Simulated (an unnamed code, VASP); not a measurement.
Ge: VASP beside the unnamed code

The input INCAR:

```
SYSTEM = Ge
  PREC = Accurate
  ENCUT = 500
  EDIFF = 1E-7
  ISMEAR = 0
  SIGMA = 0.01
  LREAL = .False.
  LASPH = .True.
  NELM = 120
  ALGO = Normal
  ISIF = 3
  LWAVE = .False.
  LCHARG = .False.
  IBRION = 2
  NSW = 100
  EDIFFG = -0.005
  GGA_COMPAT = .False.
  NELMIN = 4
```

The input KPOINTS:

```
regular mesh
0
Gamma
  12 12 6
  0 0 0
```

File POSCAR:

```
Ge
1.0
    3.9975858431      0.0000000000      0.0000000000
   -1.9987929216      3.4620108940      0.0000000000
    0.0000000000      0.0000000000      6.5993779500
Ge
4
Direct
    0.6666666700      0.3333333300      0.0629012500
    0.3333333300      0.6666666700      0.5629012500
    0.6666666700      0.3333333300      0.4370987500
    0.3333333300      0.6666666700      0.9370987500
```

Input for the unnamed code:

```yaml
crystal:
  lattice:
    - [3.9975858431, 0.0, 0.0]
    - [-1.9987929216, 3.462010894, 0.0]
    - [0.0, 0.0, 6.59937795]
  atoms:
    - { symbol: Ge, position: [0.66666667, 0.33333333, 0.06290125] }
    - { symbol: Ge, position: [0.33333333, 0.66666667, 0.56290125] }
    - { symbol: Ge, position: [0.66666667, 0.33333333, 0.43709875] }
    - { symbol: Ge, position: [0.33333333, 0.66666667, 0.93709875] }
basis:
  ecutwfc: 420
kpoints:
  mp_grid: { grid: [12, 12, 6] }
hamiltonian:
  xc: lda
scf:
  occupations: { method: gaussian, width: 0.01 }
output:
  forces: true
  stress: true
  eigenvalues: true
  write_density: true
  write_potential: true
  elf: true
  volumetric_format: npy
relax:
  adjacent_minimum: "off"
  f_tol: 0.005
  max_steps: 80
  cell: { stress_tol: 0.05 }
```

Alike in both runs: task relaxation of cell and atoms; functional LDA; k mesh 12 × 12 × 6; occupations gaussian, width 0.01 eV; no spin polarisation.

|  | VASP | unnamed code |
| --- | --- | --- |
| version | VASP 6.6.1 | unnamed code |
| potentials or method | VASP PAW LDA potentials, release 64 (Ge_d) | scalar-relativistic, plane waves, PAW |
| plane-wave cutoff (eV) | 500 | 420 |
| valence electrons in the cell | 56 | 56 |

|  | VASP | unnamed code | unnamed code less VASP |
| --- | --- | --- | --- |
| gap on the k mesh at the Fermi level, each at its own relaxed structure (eV) | none | none | - |
| relaxed volume (Å³/atom) | 22.20 | 22.16 | -0.047 |
| relaxed length of the cell vector where the two differ most in proportion (Å) | 3.961 | 3.958 | -0.0030 |

LDA's correlation is that of Perdew and Zunger in VASP and of Perdew and Wang (1992) in the unnamed code. A gap of «none» marks a metal or a gap that the smearing closes.

How long it took:

- unnamed code: 14 s of wall time on 1 thread of an AMD EPYC 9R45 (Zen 5), started by `dft run input.yaml --threads 1 --pin off --max-ram 3072MiB --backend cpu --events-out ev --progress --plain --runs-dir out`.

Each time is that of a single run on a shared host, so it is rough. The unnamed code's time covers its whole relaxation, of 4 steps. The unnamed code was a development build. These times show the scale of the cost.
